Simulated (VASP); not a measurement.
Runs of VASP 6.6.1 on NaCl. The structure is that of space group Fm-3m (No. 225), or close to it. The cells are those of the table. 

| cell | smearing | gap on the mesh (eV) | pressure (GPa) |
| --- | --- | --- | --- |
| a = 4.028 Å, angles 60.0°, 2 atoms | methfessel-paxton 0.001 eV | 4.99 | 0.0 |
| a = 4.028 Å, angles 60.0°, 2 atoms | methfessel-paxton 0.005 eV | 4.99 | 0.0 |
| a = 4.028 Å, angles 60.0°, 2 atoms | gaussian 0.05 eV | 4.99 | 0.0 |
| a = 4.028 Å, angles 60.0°, 2 atoms | gaussian 0.005 eV | 4.99 | 0.0 |
| a = 4.018 Å, angles 60.0°, 2 atoms | gaussian 0.05 eV | (a) | 0.1 |

Alike in all rows: task single point; level PBE; potentials or basis VASP PAW PBE potentials, release 64 (Na_pv, Cl); no spin polarisation; k mesh 10 × 10 × 10; cutoff (eV) 500.

**Question.** Estimate the missing entries.

**Answer.** (a) 5.02.

A k mesh can miss the band edges.

Timing: 5 timed runs behind this (PBE single point; inputs of 2 atoms) took 22 to 32 s of wall time each (median 28 s), on one MPI rank of Intel Xeon 8481C. Launch command: `mpirun -np 1 vasp_std > vasp.out`. The hosts were shared with other jobs, which can slow a run.
